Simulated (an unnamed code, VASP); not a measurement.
# Two plane-wave programs on Ta

```xyz
2
Lattice="2.9003 0.0000 0.0000 -1.4501 2.5117 0.0000 0.0000 0.0000 5.1425" Properties=species:S:1:pos:R:3 pbc="T T T"
Ta    0.0000    0.0000    0.0000
Ta    0.0000    1.6745    2.5713
```

Alike in both runs: functional PBE; k mesh 18 × 18 × 10; occupations gaussian, width 0.1 eV; no spin polarisation.

The unnamed code relaxed the structure, and its values are those at the end. VASP's run is a single point on that final structure, the one shown.

|  | VASP | unnamed code |
| --- | --- | --- |
| version | VASP 6.6.1 | unnamed code |
| potentials or method | VASP PAW PBE potentials, release 64 (Ta_pv) | scalar-relativistic, plane waves, PAW |
| plane-wave cutoff (eV) | 520 | 420 |
| valence electrons in the cell | 22 | 26 |

VASP gave:

| Quantity | Value |
| --- | --- |
| gap on the k mesh at the Fermi level (eV) | none |
| pressure (GPa) | 0.1 |

Task: What did the unnamed code give for the same quantities?

Result: gap on the k mesh at the Fermi level (eV): none; pressure (GPa): 0.0.

A gap of «none» marks a metal or a gap that the smearing closes. VASP's potentials hold 22 valence electrons a cell and the unnamed code's 26, so a difference there can come from the potentials and not from the codes.

Spin-orbit coupling is off throughout.

How long it took:

- unnamed code: 151 s of wall time on 1 thread of an Intel Xeon at 2.5 GHz (Skylake/Cascade Lake), started by `dft run input.yaml --threads 1 --pin off --max-ram 2560MiB --backend cpu --events-out ev --progress --plain --runs-dir out`.

Each time is that of a single run on a shared host, so it is rough. The unnamed code's time covers its whole relaxation, of 6 steps. The unnamed code was a development build.
